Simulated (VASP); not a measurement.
A run of VASP 6.6.1:

Contents of INCAR:

```
PREC = Accurate
ENCUT = 600
EDIFF = 1E-6
ISMEAR = 0
SIGMA = 0.1186
LREAL = False
LASPH = True
NELM = 200
ALGO = Normal
ISIF = 2
LWAVE = False
LCHARG = False
LMAXMIX = 4
LDAU = True
LDAUTYPE = 2
LDAUL = -1 -1 2 -1
LDAUU = 0 0 6 0
LDAUJ = 0 0 0 0
LDAUPRINT = 1
GGA = PE
NBANDS = 49
GGA_COMPAT = False
```

Contents of KPOINTS:

```
Automatic mesh
0
Gamma
  5 5 2
```

POSCAR

```
ReAgSeCl2
1.0
    3.7803830000      0.0000000000      0.0000000000
    1.8901920000     -6.5268970000      0.0000000000
    0.0000000000      0.0000000000     -8.4004290000
Cl Re Ag Se
4 2 2 2
Direct
    0.3437800000      0.3124400000      0.4378500000
    0.6562200000      0.6875600000      0.9378500000
    0.6562200000      0.6875600000      0.5621500000
    0.3437800000      0.3124400000      0.0621500000
    0.2915200000      0.4169600000      0.7500000000
    0.7084800000      0.5830400000      0.2500000000
    0.0000000000      0.0000000000      0.5000000000
    0.0000000000      0.0000000000      0.0000000000
    0.9190300000      0.1619400000      0.7500000000
    0.0809700000      0.8380600000      0.2500000000
```

Potentials or basis: VASP PAW PBE potentials, release 64 (Cl, Re, Ag, Se).

Command:

```sh
$ cat potpaw_PBE.64/Cl/POTCAR potpaw_PBE.64/Re/POTCAR potpaw_PBE.64/Ag/POTCAR potpaw_PBE.64/Se/POTCAR > POTCAR
$ mpirun -np 1 vasp_std > vasp.out
```

Hardware: 1 thread of Intel(R) Xeon(R) 6975P-C (Granite Rapids) (shared host).

Question: How long does it take, and how much memory?

Answer: Wall time 2.8 min on 1 thread of Intel(R) Xeon(R) 6975P-C (Granite Rapids), on a shared host, peak memory 0.44 GiB. Counts: scf iterations 15, k points 18.
